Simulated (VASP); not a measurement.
Here is a VASP 6.6.1 calculation.

The input INCAR:

```
SYSTEM = CoPtO2
  ALGO = Normal
  EDIFF = 1E-6
  ENCUT = 520
  GGA = PE
  ISIF = 2
  ISMEAR = 0
  LASPH = .True.
  LCHARG = .False.
  LREAL = .False.
  LWAVE = .False.
  NBANDS = 58
  NELM = 60
  PREC = Accurate
  SIGMA = 0.1
```

Contents of KPOINTS:

```
k-points
0
Gamma
  12 12 2
  0 0 0
```

The input POSCAR:

```
CoPtO2
1.0
    2.9689815535      0.0000000000      0.0000000000
   -1.4844907768      2.5712134487      0.0000000000
    0.0000000000      0.0000000000     17.4540559157
Co Pt O
3 3 6
Direct
    0.6666666667      0.3333333333      0.8333333333
    0.3333333333      0.6666666667      0.1666666667
    0.0000000000      0.0000000000      0.5000000000
    0.0000000000      0.0000000000      0.0000000000
    0.6666666667      0.3333333333      0.3333333333
    0.3333333333      0.6666666667      0.6666666667
    0.0000000000      0.0000000000      0.8868205799
    0.3333333333      0.6666666667      0.7798460868
    0.6666666667      0.3333333333      0.2201539132
    0.0000000000      0.0000000000      0.1131794201
    0.3333333333      0.6666666667      0.5534872465
    0.6666666667      0.3333333333      0.4465127535
```

Potentials or basis: VASP PAW PBE potentials, release 64 (Co, Pt, O).

Command:

```bash
$ cat potpaw_PBE.64/Co/POTCAR potpaw_PBE.64/Pt/POTCAR potpaw_PBE.64/O/POTCAR > POTCAR
$ mpirun -np 1 vasp_std > vasp.out
```

Problem. Predict the band gap on the k mesh.

Solution. Zero (an odd number of electrons rules out a gap without spin polarisation).

Problem. What does it give for the largest force?

Solution. 0.466 eV/Å.

Problem. Estimate the pressure.

Solution. -6.9 GPa.

Forces in eV/Å, atoms in the order of the input:
```
Co   0.000  0.000  0.000
Co   0.000  0.000  0.000
Co   0.000  0.000  0.000
Pt   0.000  0.000  0.000
Pt   0.000  0.000  0.000
Pt   0.000  0.000  0.000
O    0.000  0.000 -0.466
O    0.000  0.000  0.466
O    0.000  0.000 -0.466
O    0.000  0.000  0.466
O    0.000  0.000 -0.466
O    0.000  0.000  0.466
```

Caveat: the cell differs from its parent crystal (biaxial strain in the a-b plane: +4.0 %); the stress differs along the axes, from -13 to 6 GPa; spin-orbit coupling is left out, which moves the levels of the heavy elements; an odd number of electrons without spin polarisation forces a metal; a magnetic or distorted state may lie lower; the run has no spin polarisation; semilocal functionals often make such compounds metallic where correlation or magnetic order opens a gap, which also shifts bond lengths. Spin polarisation is off, so any magnetic state and its effect on volume and gap are missing.

The PBE single point behind this (12 atoms in its input) took 4 min on one MPI rank of Intel Xeon 6975P-C (Granite Rapids). The host was shared, so the time is rough.
